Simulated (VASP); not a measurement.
The system is TlBr.

```
Tl Br
1.0
     3.98000    0.00000    0.00000
     0.00000    3.98000    0.00000
     0.00000    0.00000    3.98000
Tl Br
1 1
Direct
  0.00000 0.00000 0.00000
  0.50000 0.50000 0.50000
```

- Program: VASP 6.6.1
- Task: relaxation of cell and atoms
- Functional: PBE
- Potentials or basis: VASP PAW PBE potentials, release 64 (Tl_d, Br)
- Cutoff: 500 eV
- k mesh: 7 × 7 × 7
- Occupations: fermi-dirac, width 0.05 eV
- Spin: no spin polarisation

At the start: pressure 1.2 GPa; volume 31.52 Å³/atom.

**Question.** Where does the relaxation end?

**Answer.** Over 3 steps the energy falls by 6.1 meV/atom and the volume is 33.28 Å³/atom (+5.6 %); space group Pm-3m (No. 221, to 0.1 Å) before and after.

Step by step:
```tsv
step	energy change (eV)	largest force (eV/Å)	pressure (GPa)	volume (Å³)
1	0.0000	0.0000	1.19	63.04
2	-0.0106	0.0000	0.40	65.21
3	-0.0121	0.0000	-0.04	66.57
```

Final structure:
```
Tl Br
1.0
     4.05276    0.00000    0.00000
     0.00000    4.05276    0.00000
     0.00000    0.00000    4.05276
Tl Br
1 1
Direct
  0.00000 0.00000 0.00000
  0.50000 0.50000 0.50000
```

Cost: the PBE cell relaxation behind this (2 atoms in its input) took 31 s of wall time on one MPI rank of Intel Xeon Platinum 8259CL (Skylake/Cascade Lake). Command: `mpirun -np 1 vasp_std > vasp.out`. The host was shared, so the time is rough.
